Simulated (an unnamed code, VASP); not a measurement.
K in VASP and in the unnamed code

```
K
1.0
    -2.52419    2.52419    2.52419
     2.52419   -2.52419    2.52419
     2.52419    2.52419   -2.52419
K
1
Direct
  0.00000 0.00000 0.00000
```

Alike in both runs: task single point; functional LDA; k mesh 9 × 9 × 9; occupations gaussian, width 0.03 eV; no spin polarisation.

|  | VASP | unnamed code |
| --- | --- | --- |
| version | VASP 6.6.1 | unnamed code |
| potentials or method | VASP PAW LDA potentials, release 64 (K_sv), cutoff 520 eV | plane waves (420 eV) with PAW, scalar-relativistic |
| valence electrons in the cell | 9 | 9 |

```csv
,VASP,unnamed code,unnamed code less VASP
pressure (GPa),0.0,0.0,+0.02
```

LDA's correlation is that of Perdew and Zunger in VASP and of Perdew and Wang (1992) in the unnamed code.

Time and hardware:

|  | VASP | unnamed code |
| --- | --- | --- |
| wall time | not given | 0.47 s |
| run on | 1 core | 2 threads |
| processor | Intel Xeon 8259CL | Arm Neoverse V2 |
| launch command | `mpirun -np 1 vasp_std > vasp.out` | `dft run input.yaml --threads 2 --pin off --max-ram 5120MiB --backend cpu --events-out ev --progress --plain --runs-dir out` |

Each time is that of a single run on a shared host, so it is rough. A time includes anything else that the run computed. The unnamed code was a development build.
